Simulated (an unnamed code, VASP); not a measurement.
CsH: VASP beside the unnamed code

```
Cs H
1.0
     0.03985    3.18800    3.18800
     3.22785    0.00000    3.22785
     3.18800    3.18800    0.03985
Cs H
1 1
Direct
  0.00000 0.00000 0.00000
  0.50000 0.50000 0.50000
```

Change from the starting cell: strain +0.0250 x Voigt [0, 0, 0, 0, 1, 0], atoms carried along.

Alike in both runs: task single point; functional r2SCAN; k mesh 6 × 6 × 6; occupations gaussian, width 0.05 eV; no spin polarisation.

```csv
,VASP,unnamed code
version,VASP 6.6.1,unnamed code
potentials or method,"VASP PAW PBE potentials, release 64 (Cs_sv, H)","scalar-relativistic, plane waves, PAW"
plane-wave cutoff (eV),520,500
valence electrons in the cell,10,10
```

```tsv
	VASP	unnamed code	unnamed code less VASP
gap on the k mesh at the Fermi level (eV)	2.66	2.67	+0.018
least direct gap on the mesh (eV)	2.66	2.68	+0.017
pressure (GPa)	0.0	0.0	-0.03
traceless stress, the component that is largest in VASP (GPa)	-0.12	-0.12	0.000
```

VASP's potentials were made for PBE, not for r2SCAN.

Spin-orbit coupling is off throughout.

Time and hardware:

|  | VASP | unnamed code |
| --- | --- | --- |
| wall time | not given | 6 s |
| run on | 1 core | 1 thread |
| processor | AMD EPYC 7R13 (Zen 3) | Arm Neoverse V1 |
| launch command | `mpirun -np 1 vasp_std > vasp.out` | `dft run input.yaml --threads 1 --pin off --max-ram 2560MiB --backend cpu --events-out ev --progress --plain --runs-dir out` |

Each time is that of a single run on a host shared with other jobs, which can slow it. A time includes anything else that the run computed. The unnamed code was a development build.
